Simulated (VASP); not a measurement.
# C in VASP: single point with PBE+D3(BJ)

Aim: the single point of C with PBE+D3(BJ).

All numbers are computed with VASP 6.6.1; they aren't measurements. Logs are shortened: lines on timing, memory, paths and dates and some standing lists are left out, and cuts for length are marked.

**1. The cell of the first run**

The cell holds a slab with vacuum, 2 atoms: a = 2.456 Å, b = 2.456 Å, c = 18.054 Å, α = 90.00°, β = 90.00°, γ = 120.00°.

**2. Single point, PBE+D3(BJ)**

File INCAR:

```
ALGO = Normal ; DIPOL = 0.5 0.5 0.500
EDIFF = 1E-6 ; ENCUT = 520
GGA = PE ; GGA_COMPAT = F
IDIPOL = 3 ; ISIF = 2
ISMEAR = 0 ; IVDW = 12
LASPH = T ; LCHARG = T
LDIPOL = T ; LELF = T
LREAL = F ; LVACPOTAV = T
LVHAR = T ; LWAVE = F
NBANDS = 11 ; NELM = 120
NELMDL = -8 ; PREC = Accurate
SIGMA = 0.05
```

File KPOINTS:

```
k-points
0
Gamma
  15 15 1
```

File POSCAR:

```
C
1.0
    2.4560526900      0.0000000000      0.0000000000
   -1.2280263500      2.1270040300      0.0000000000
    0.0000000000      0.0000000000     18.0535522518
C
2
Direct
    0.6666666700      0.3333333300      0.4985168500
    0.3333333300      0.6666666700      0.5014831500
```

Potentials or basis: VASP PAW PBE potentials, release 64 (C).

Run with:

```console
> cat potpaw_PBE.64/C/POTCAR > POTCAR
> mpirun -np 1 vasp_std > vasp.out
```

OUTCAR:

```text
EDIFF = 1E-6
   ENCUT = 520
   GGA = PE
   ISIF = 2
   ISMEAR = 0
   IVDW = 12
   LASPH = T
   LREAL = F
   NELM = 120
   NELMDL = -8
   PREC = Accurate
 IVDW          = 12

 ion  position               nearest neighbor table
   1  0.667  0.333  0.499-   2 1.42   2 1.42   2 1.42
   2  0.333  0.667  0.501-   1 1.42   1 1.42   1 1.42

  LATTYP: Found a hexagonal cell.
 ALAT       =     2.4560526900
 C/A-ratio  =     7.3506371933

  Lattice vectors:

 A1 = (   2.4560526900,   0.0000000000,   0.0000000000)
 A2 = (  -1.2280263500,   2.1270040300,   0.0000000000)
 A3 = (   0.0000000000,   0.0000000000,  18.0535522518)

Analysis of symmetry for initial positions (statically):
=====================================================================
 Subroutine PRICEL returns:
 Original cell was already a primitive cell.

 Routine SETGRP: Setting up the symmetry group for a
 hexagonal supercell.

 Subroutine GETGRP returns: Found 12 space group operations
 (whereof 12 operations were pure point group operations)
 out of a pool of 24 trial point group operations.

The static configuration has the point symmetry D_3d.

Analysis of symmetry for dynamics (positions and initial velocities):
=====================================================================
 Subroutine PRICEL returns:
 Original cell was already a primitive cell.

 Routine SETGRP: Setting up the symmetry group for a
 hexagonal supercell.

 Subroutine GETGRP returns: Found 12 space group operations
 (whereof 12 operations were pure point group operations)
 out of a pool of 24 trial point group operations.

The dynamic configuration has the point symmetry D_3d.

 Subroutine INISYM returns: Found 12 space group operations
 (whereof 12 operations are pure point group operations),
 and found     1 'primitive' translations

----------------------------------------------------------------------------------------

                                     Primitive cell

  volume of cell :      94.3124

  direct lattice vectors                    reciprocal lattice vectors
     2.456052690  0.000000000  0.000000000     0.407157389  0.235072428  0.000000000
    -1.228026350  2.127004030  0.000000000     0.000000000  0.470144854  0.000000000
     0.000000000  0.000000000 18.053552252     0.000000000  0.000000000  0.055390761

  length of vectors
     2.456052690  2.456052699 18.053552252     0.470144856  0.470144854  0.055390761

  position of ions in fractional coordinates (direct lattice)
     0.666666670  0.333333330  0.498516850
     0.333333330  0.666666670  0.501483150

  ion indices of the primitive-cell ions
   primitive index   ion index
                 1           1
                 2           2

----------------------------------------------------------------------------------------

 KPOINTS: k-points

Automatic generation of k-mesh.
 Grid dimensions read from file:
 generate k-points for:   15   15    1

 Generating k-lattice:

  Cartesian coordinates                     Fractional coordinates (reciprocal lattice)
     0.027143826  0.015671495  0.000000000     0.066666667  0.000000000  0.000000000
     0.000000000  0.031342990  0.000000000     0.000000000  0.066666667  0.000000000
     0.000000000  0.000000000  0.055390761     0.000000000  0.000000000  1.000000000

  Length of vectors
     0.031342990  0.031342990  0.055390761

  Shift w.r.t. Gamma in fractional coordinates (k-lattice)
     0.000000000  0.000000000  0.000000000

 Subroutine IBZKPT returns following result:
 ===========================================

 Found     27 irreducible k-points:

 Following reciprocal coordinates:
            Coordinates               Weight
  0.000000  0.000000  0.000000      1.000000
  0.066667  0.000000  0.000000      6.000000
  0.133333  0.000000  0.000000      6.000000
  0.200000  0.000000  0.000000      6.000000
  0.266667  0.000000  0.000000      6.000000
  0.333333  0.000000  0.000000      6.000000
[... 16 lines left out ...]
  0.333333  0.200000  0.000000     12.000000
  0.400000  0.200000  0.000000      6.000000
 [... further k-points ...]
   k-points           NKPTS =     27   k-points in BZ     NKDIM =     27   number of bands    NBANDS=     11
   number of dos      NEDOS =    301   number of ions     NIONS =      2
   total plane-waves  NPLWV =  45360
   dimension x,y,z NGX =    18 NGY =   18 NGZ =  140
   dimension x,y,z NGXF=    36 NGYF=   36 NGZF=  280
   ions per type =               2
   NGX,Y,Z   is equivalent  to a cutoff of  12.18, 12.18, 12.89 a.u.
   NGXF,Y,Z  is equivalent  to a cutoff of  24.37, 24.37, 25.78 a.u.
 SYSTEM =  unknown system
   PREC   = accura    normal or accurate (medium, high low for compatibility)
   ISTART =      0    job   : 0-new  1-cont  2-samecut
   ICHARG =      2    charge: 1-file 2-atom 10-const
   ISPIN  =      1    spin polarized calculation?
   LNONCOLLINEAR =      F non collinear calculations
   LSORBIT =      F    spin-orbit coupling
   LASPH  =      T    aspherical Exc in radial PAW
   ENCUT  =  520.0 eV  38.22 Ry    6.18 a.u.   4.57  4.57 33.57*2*pi/ulx,y,z
   NELM   =    120;   NELMIN=  2; NELMDL= -8     # of ELM steps
   EDIFF  = 0.1E-05   stopping-criterion for ELM
   LREAL  =      F    real-space projection
   EDIFFG = 0.1E-04   stopping-criterion for IOM
   NSW    =      0    number of steps for IOM
   IBRION =     -1    ionic relax: 0-MD 1-quasi-New 2-CG
   NFREE  =      0    steps in history (QN), initial steepest desc. (CG)
   ISIF   =      2    stress and relaxation
   ISYM   =      2    0-nonsym 1-usesym 2-fastsym
   POTIM  = 0.5000    time-step for ionic-motion
   TEBEG  =    0.0;   TEEND  =   0.0 temperature during run
   PSTRESS=    0.0 pullay stress
   NELECT =       8.0000    total number of electrons
   NUPDOWN=      -1.0000    fix difference up-down
   EMIN   =  10.00;   EMAX   =-10.00  energy-range for DOS
   EFERMI =   0.00;   METHOD = LEGACY
   ISMEAR =     0;   SIGMA  =   0.05  broadening in eV -4-tet -1-fermi 0-gaus
   EFERMI_NEDOS =   21; number of points for ismear=-14 and -15
   IALGO  =     38    algorithm
   IMIX   =      4    mixing-type and parameters
     AMIX     =   0.40;   BMIX     =  1.00
     AMIX_MAG =   1.60;   BMIX_MAG =  1.00
  volume/ion in A,a.u.               =      47.16       318.23
  Fermi-wavevector in a.u.,A,eV,Ry     =   0.719309  1.359296  7.039721  0.517405
  Thomas-Fermi vector in A             =   1.808471
   LORBIT       =      0    0 simple, 1 ext, 2 COOP (PROOUT), +10 PAW based schemes
   GGA     = PE    functional components
   LHFCALC =     F    Hartree Fock is set to
   AEXX    =    0.0000 exact exchange contribution
   IVDW    =    12    specifies the selected vdW correction
   LEPSILON=     F    determine dielectric tensor
   LRPA    =     F    only Hartree local field effects (RPA)
 non-spin polarized calculation
 Gauss-broadening in eV      SIGMA  =   0.05
  energy-cutoff  :      520.00
  volume of cell :       94.31
 maximum number of plane-waves:      2582
   NGX =  9   NGY =  9   NGZ = 67

 dipolmoment           0.000000      0.000000     -0.000000 electrons x Angstroem

 number of electron       7.9999998 magnetization

 dipolmoment           0.000000      0.000000      0.000000 electrons x Angstroem

 Free energy of the ion-electron system (eV)
  ---------------------------------------------------
  ext. energy  EPLUGINS =         0.00000000
  ---------------------------------------------------
  free energy    TOTEN  =       -18.42128968 eV

  energy without entropy =      -18.42078818  energy(sigma->0) =      -18.42103893

 E-fermi :  -2.5468     XC(G=0):  -2.3955

 val. band max:       -2.5468085957   @ k =   0.3333   0.3333   0.0000
 cond. band min:      -2.5468080793   @ k =   0.3333   0.3333   0.0000
 fundamental gap:      0.0000005163
 Fermi energy:        -2.5468083376

 k-point     1 :       0.0000    0.0000    0.0000
  band No.  band energies     occupation
      1     -22.1526      2.00000
      2     -10.2326      2.00000
      3      -5.5561      2.00000
      4      -5.5561      2.00000
      5       0.6680      0.00000
      6       1.5067      0.00000
      7       1.9139      0.00000
      8       3.1074      0.00000
      9       3.6334      0.00000
     10       5.8439      0.00000
     11       5.8439      0.00000

 k-point     2 :       0.0667    0.0000    0.0000
  band No.  band energies     occupation
      1     -22.0468      2.00000
      2     -10.1062      2.00000
      3      -5.9831      2.00000
      4      -5.7811      2.00000
      5       0.8111      0.00000
      6       1.6522      0.00000
      7       2.0608      0.00000
      8       3.2530      0.00000
      9       3.7771      0.00000
     10       5.8894      0.00000
     11       6.2988      0.00000

 k-point     3 :       0.1333    0.0000    0.0000
  band No.  band energies     occupation
      1     -21.7300      2.00000
      2      -9.7294      2.00000
      3      -7.1175      2.00000
      4      -6.3508      2.00000
      5       1.2399      0.00000
      6       2.0880      0.00000
      7       2.5017      0.00000
      8       3.6890      0.00000
      9       4.2066      0.00000
     10       5.9048      0.00000
     11       6.3208      0.00000
[... 267 lines left out ...]
 k-point    23 :       0.3333    0.2000    0.0000
  band No.  band energies     occupation
      1     -17.1884      2.00000
      2     -14.2223      2.00000
      3     -11.2851      2.00000
      4      -4.7125      2.00000
      5      -0.5055      0.00000
      6       7.6376      0.00000
      7       8.1712      0.00000
      8       8.4931      0.00000
      9       9.1209      0.00000
     10       9.6478      0.00000
     11      10.7068      0.00000

 k-point    24 :       0.4000    0.2000    0.0000
  band No.  band energies     occupation
      1     -16.2450      2.00000
      2     -15.2765      2.00000
      3     -11.4182      2.00000
      4      -4.0574      2.00000
      5      -1.2478      0.00000
      6       8.4167      0.00000
      7       8.7767      0.00000
      8       9.4274      0.00000
      9       9.6270      0.00000
     10      10.6518      0.00000
     11      11.1509      0.00000

 [... further k-points ...]

------------------------ aborting loop because EDIFF is reached ----------------------------------------

 Edisp (eV)   -0.17754

 E8    (eV) :    -0.0555

  FORCE on cell =-STRESS in cart. coord.  units (eV):
  Direction    XX          YY          ZZ          XY          YZ          ZX
  --------------------------------------------------------------------------------------
  -------------------------------------------------------------------------------------
  Total       0.63587     0.63587    -0.05940    -0.00000     0.00000    -0.00000
  in kB      10.80217    10.80217    -1.00913    -0.00000     0.00000    -0.00000
  external pressure =        6.87 kB  Pullay stress =        0.00 kB

 VOLUME and BASIS-vectors are now :
 -----------------------------------------------------------------------------
  energy-cutoff  :      520.00
  volume of cell :       94.31
      direct lattice vectors                 reciprocal lattice vectors
     2.456052690  0.000000000  0.000000000     0.407157389  0.235072428  0.000000000
    -1.228026350  2.127004030  0.000000000     0.000000000  0.470144854  0.000000000
     0.000000000  0.000000000 18.053552252     0.000000000  0.000000000  0.055390761

 POSITION                                       TOTAL-FORCE (eV/Angst)
 -----------------------------------------------------------------------------------
      1.22803      0.70900      9.00000        -0.000000      0.000000      0.896239
     -0.00000      1.41800      9.05355         0.000000     -0.000000     -0.896239
 -----------------------------------------------------------------------------------
    total drift:                                0.000000      0.000000      0.000000

  FREE ENERGIE OF THE ION-ELECTRON SYSTEM (eV)
  ---------------------------------------------------
  free  energy   TOTEN  =       -18.5988277932 eV

  energy  without entropy=      -18.5983262914  energy(sigma->0) =      -18.59857704

 vacuum level on the upper side and lower side of the slab         1.671         1.671
```

It took 33 s on 1 thread of Intel Xeon 8481C, shared host; peak memory 0.2 GiB.

Results:

```
Free energy                : -18.5988 eV
Largest force              : 0.896 eV/Å
Band gap on the k mesh     : zero (filled and empty bands touch)
Dispersion energy per atom : -0.089 eV
```

Forces in eV/Å, atoms in the order of the input:
```
C    0.000  0.000  0.896
C    0.000  0.000 -0.896
```
